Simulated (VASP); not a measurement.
# TaAs (I4_1md) in VASP: single point with LDA

Aim: the single point of TaAs with LDA.

Everything below comes from runs of VASP 6.6.1. Logs are shortened: lines on timing, memory, paths and dates and some standing lists are left out, and cuts for length are marked.

### 1 The cell of the first run

Symmetry: I4_1md, No. 109, tetragonal system. The conventional cell has a = 3.406 Å, b = 3.406 Å, c = 11.508 Å, α = 90.00°, β = 90.00°, γ = 90.00°. Within 3.5 Å of Ta (site symmetry 2mm) lie 6 As at 2.58 to 2.59 Å and 8 Ta at 3.34 to 3.41 Å. As (site symmetry 2mm) has 6 Ta at 2.58 to 2.59 Å and 8 As at 3.34 to 3.41 Å within 3.5 Å.

### 2 Single point, LDA

Input file INCAR:

```
SYSTEM = TaAs
  ALGO = Normal
  EDIFF = 1E-6
  ENCUT = 510
  GGA = CA
  GGA_COMPAT = .FALSE.
  ISIF = 2
  ISMEAR = -1
  LASPH = .TRUE.
  LCHARG = .FALSE.
  LREAL = .FALSE.
  LWAVE = .FALSE.
  NBANDS = 36
  NELM = 120
  PREC = Accurate
  SIGMA = 0.15
```

Input file KPOINTS:

```
k-points
0
G
  18 18 18
  0 0 0
```

Input file POSCAR:

```
TaAs
1.0
   -1.7029846339      1.7029846339      5.7540648195
    1.7029846339     -1.7029846339      5.7540648195
    1.7029846339      1.7029846339     -5.7540648195
Ta As
2 2
Direct
    0.5003165108      1.0003165108      0.5000000000
    0.7503165108      0.7503165108      0.0000000000
    0.0822829092      0.5822829092      0.5000000000
    0.3322829092      0.3322829092      0.0000000000
```

Potentials or basis: VASP PAW LDA potentials, release 64 (Ta_sv_GW, As_d).

The run is started by

```
cat potpaw_LDA.64/Ta_sv_GW/POTCAR potpaw_LDA.64/As_d/POTCAR > POTCAR
mpirun -np 1 vasp_std > vasp.out
```

OUTCAR:

```text
SYSTEM = TaAs
   EDIFF = 1E-6
   ENCUT = 510
   GGA = CA
   ISIF = 2
   ISMEAR = -1
   LASPH = .TRUE.
   LREAL = .FALSE.
   NELM = 120
   PREC = Accurate

 ion  position               nearest neighbor table
   1  0.500  0.000  0.500-   4 2.58   4 2.58   3 2.59   3 2.59   3 2.59   3 2.59
   2  0.750  0.750  0.000-   3 2.58   3 2.58   4 2.59   4 2.59   4 2.59   4 2.59
   3  0.082  0.582  0.500-   2 2.58   2 2.58   1 2.59   1 2.59   1 2.59   1 2.59
   4  0.332  0.332  0.000-   1 2.58   1 2.58   2 2.59   2 2.59   2 2.59   2 2.59

  LATTYP: Found a body centered tetragonal cell.
 ALAT       =     3.4059692678
 C/A-ratio  =     3.3788119428

  Lattice vectors:

 A1 = (  -1.7029846339,   1.7029846339,   5.7540648195)
 A2 = (   1.7029846339,  -1.7029846339,   5.7540648195)
 A3 = (   1.7029846339,   1.7029846339,  -5.7540648195)

Analysis of symmetry for initial positions (statically):
=====================================================================
 Subroutine PRICEL returns:
 Original cell was already a primitive cell.

 Routine SETGRP: Setting up the symmetry group for a
 body centered tetragonal supercell.

 Subroutine GETGRP returns: Found  8 space group operations
 (whereof  4 operations were pure point group operations)
 out of a pool of 16 trial point group operations.

The static configuration has the point symmetry C_2v.
 The point group associated with its full space group is C_4v.

Analysis of symmetry for dynamics (positions and initial velocities):
=====================================================================
 Subroutine PRICEL returns:
 Original cell was already a primitive cell.

 Routine SETGRP: Setting up the symmetry group for a
 body centered tetragonal supercell.

 Subroutine GETGRP returns: Found  8 space group operations
 (whereof  4 operations were pure point group operations)
 out of a pool of 16 trial point group operations.

The dynamic configuration has the point symmetry C_2v.
 The point group associated with its full space group is C_4v.

 Subroutine INISYM returns: Found  8 space group operations
 (whereof  4 operations are pure point group operations),
 and found     1 'primitive' translations

----------------------------------------------------------------------------------------

                                     Primitive cell

  volume of cell :      66.7508

  direct lattice vectors                    reciprocal lattice vectors
[... 91 lines left out ...]
   EDIFF  = 0.1E-05   stopping-criterion for ELM
   LREAL  =      F    real-space projection
   EDIFFG = 0.1E-04   stopping-criterion for IOM
   NSW    =      0    number of steps for IOM
   IBRION =     -1    ionic relax: 0-MD 1-quasi-New 2-CG
   NFREE  =      0    steps in history (QN), initial steepest desc. (CG)
   ISIF   =      2    stress and relaxation
   ISYM   =      2    0-nonsym 1-usesym 2-fastsym
   POTIM  = 0.5000    time-step for ionic-motion
   TEBEG  =    0.0;   TEEND  =   0.0 temperature during run
   PSTRESS=    0.0 pullay stress
   NELECT =      56.0000    total number of electrons
   NUPDOWN=      -1.0000    fix difference up-down
   EMIN   =  10.00;   EMAX   =-10.00  energy-range for DOS
   EFERMI =   0.00;   METHOD = LEGACY
   ISMEAR =    -1;   SIGMA  =   0.15  broadening in eV -4-tet -1-fermi 0-gaus
   EFERMI_NEDOS =   21; number of points for ismear=-14 and -15
   IALGO  =     38    algorithm
   IMIX   =      4    mixing-type and parameters
     AMIX     =   0.40;   BMIX     =  1.00
     AMIX_MAG =   1.60;   BMIX_MAG =  1.00
  volume/ion in A,a.u.               =      16.69       112.61
  Fermi-wavevector in a.u.,A,eV,Ry     =   1.544017  2.917769 32.436137  2.383989
  Thomas-Fermi vector in A             =   2.649598
   LORBIT       =      0    0 simple, 1 ext, 2 COOP (PROOUT), +10 PAW based schemes
   GGA     = CA    functional components
   LHFCALC =     F    Hartree Fock is set to
   AEXX    =    0.0000 exact exchange contribution
   IVDW    =     0    specifies the selected vdW correction
   LEPSILON=     F    determine dielectric tensor
   LRPA    =     F    only Hartree local field effects (RPA)
 non-spin polarized calculation
  energy-cutoff  :      510.00
  volume of cell :       66.75
 maximum number of plane-waves:      1763
 NGX is ok and might be reduce to    48

 number of electron      55.9999998 magnetization

 Free energy of the ion-electron system (eV)
  ---------------------------------------------------
  ext. energy  EPLUGINS =         0.00000000
  ---------------------------------------------------
  free energy    TOTEN  =       -43.96947170 eV

  energy without entropy =      -43.91313801  energy(sigma->0) =      -43.94130486

 E-fermi :   8.8033     XC(G=0): -13.0457

 val. band max:        8.8015062986   @ k =  -0.2222   0.5000   0.2222
 cond. band min:       8.8067400165   @ k =  -0.1111   0.5000   0.1111
 fundamental gap:      0.0052337179
 Fermi energy:         8.8033036344

 k-point     1 :       0.0000    0.0000    0.0000
  band No.  band energies     occupation
      1     -59.0116      2.00000
      2     -58.9980      2.00000
      3     -26.9605      2.00000
      4     -26.9605      2.00000
      5     -26.9282      2.00000
      6     -26.9240      2.00000
[... 925 lines left out ...]
     35      13.7620      0.00000
     36      14.5421      0.00000

 [... further k-points ...]

------------------------ aborting loop because EDIFF is reached ----------------------------------------

  FORCE on cell =-STRESS in cart. coord.  units (eV):
  Direction    XX          YY          ZZ          XY          YZ          ZX
  --------------------------------------------------------------------------------------
  -------------------------------------------------------------------------------------
  Total        0.1600473      0.1600473      0.1104806      0.0000000      0.0000000      0.0000000
  in kB        3.8415175      3.8415175      2.6517986      0.0000000      0.0000000      0.0000000
  external PRESSURE =       3.4449445 kB  Pullay stress =       0.0000000 kB

 VOLUME and BASIS-vectors are now :
 -----------------------------------------------------------------------------
  energy-cutoff  :      510.00
  volume of cell :       66.75
      direct lattice vectors                 reciprocal lattice vectors
    -1.702984634  1.702984634  5.754064819     0.000000000  0.293602179  0.086895093
     1.702984634 -1.702984634  5.754064819     0.293602179  0.000000000  0.086895093
     1.702984634  1.702984634 -5.754064819     0.293602179  0.293602179  0.000000000

 POSITION                                       TOTAL-FORCE (eV/Angst)
 -----------------------------------------------------------------------------------
      0.00000      1.70298      0.00364         0.000000     -0.000000      0.004177
      0.00000      0.00000      8.63474        -0.000000      0.000000      0.004177
      1.70298      0.00000      0.94692         0.000000     -0.000000     -0.004177
      0.00000      0.00000      3.82395        -0.000000      0.000000     -0.004177
 -----------------------------------------------------------------------------------
    total drift:                               -0.000000     -0.000000     -0.000158

  FREE ENERGIE OF THE ION-ELECTRON SYSTEM (eV)
  ---------------------------------------------------
  free  energy   TOTEN  =       -43.9694717021 eV

  energy  without entropy=      -43.9131380118  energy(sigma->0) =      -43.94130486
```

stdout:

```text
POSCAR found type information on POSCAR TaAs
 POSCAR found :  2 types and       4 ions
 scaLAPACK will be used
 LDA part: xc-table for (Slater(with rela. corr.)+CA(PZ))
 , standard interpolation
 POSCAR, INCAR and KPOINTS ok, starting setup
 FFT: planning ... GRIDC
 FFT: planning ... GRID_SOFT
 FFT: planning ... GRID
 WAVECAR not read
 entering main loop
```

Wall time 35 min (1 thread of AMD EPYC 9R45 (Zen 5), shared host); peak memory 1 GiB.

What came out:

```yaml
Free_energy: -43.9695 eV
Pressure: 0.3 GPa
Largest_force: 0.004 eV/Å
Band_gap_on_the_k_mesh: zero (bands 28 and 29 overlap by 0.05 eV)
```

Forces in eV/Å, atoms in the order of the input:
```
Ta   0.000  0.000  0.004
Ta   0.000  0.000  0.004
As   0.000  0.000 -0.004
As   0.000  0.000 -0.004
```

Caveat: spin-orbit coupling is left out, which moves the levels of the heavy elements.
